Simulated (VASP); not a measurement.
Set up this calculation in VASP 6.6.1, as the native input.

- Task: single point
- Functional: PBE
- Potentials or basis: VASP PAW PBE potentials, release 64 (Si, Br)
- Cutoff: 500 eV
- k mesh: 5 × 5 × 5
- Occupations: gaussian, width 0.2 eV
- Spin: no spin polarisation
- Dipole correction: no
- Further INCAR settings: ALGO = Normal; EDIFF = 1e-06; NBANDS = 18

The structure of Si3Br lies in POSCAR:

```
Si3Br
1.0
    0.0000000000      3.2908146603      3.2908146603
    3.2908146603      0.0000000000      3.2908146603
    3.2908146603      3.2908146603      0.0000000000
Si Br
3 1
Direct
    0.7500000000      0.7500000000      0.7500000000
    0.2500000000      0.2500000000      0.2500000000
    0.0000000000      0.0000000000      0.0000000000
    0.5000000000      0.5000000000      0.5000000000
```

The cell was generated, and may not be a known phase.

The input as run:

INCAR

```
SYSTEM = Si3Br
  ALGO = Normal
  EDIFF = 1E-6
  ENCUT = 500
  GGA = PE
  GGA_COMPAT = .FALSE.
  ISIF = 2
  ISMEAR = 0
  LASPH = .TRUE.
  LCHARG = .FALSE.
  LREAL = .FALSE.
  LWAVE = .FALSE.
  NBANDS = 18
  NELM = 120
  PREC = Accurate
  SIGMA = 0.2
```

KPOINTS

```
k-points
0
G
  5 5 5
  0 0 0
```

Potentials or basis: VASP PAW PBE potentials, release 64 (Si, Br).

Run with:

```console
$ cat potpaw_PBE.64/Si/POTCAR potpaw_PBE.64/Br/POTCAR > POTCAR
$ mpirun -np 1 vasp_std > vasp.out
```

It gave:

| Item | Value |
| --- | --- |
| Pressure | 0.7 GPa |
| Band gap on the k mesh | zero (an odd number of electrons rules out a gap without spin polarisation) |

Caveat: an odd number of electrons without spin polarisation forces a metal; a magnetic or distorted state may lie lower.

Wall time 11 s on 1 thread of Intel Xeon 8481C (shared host), peak memory 0.2 GiB.
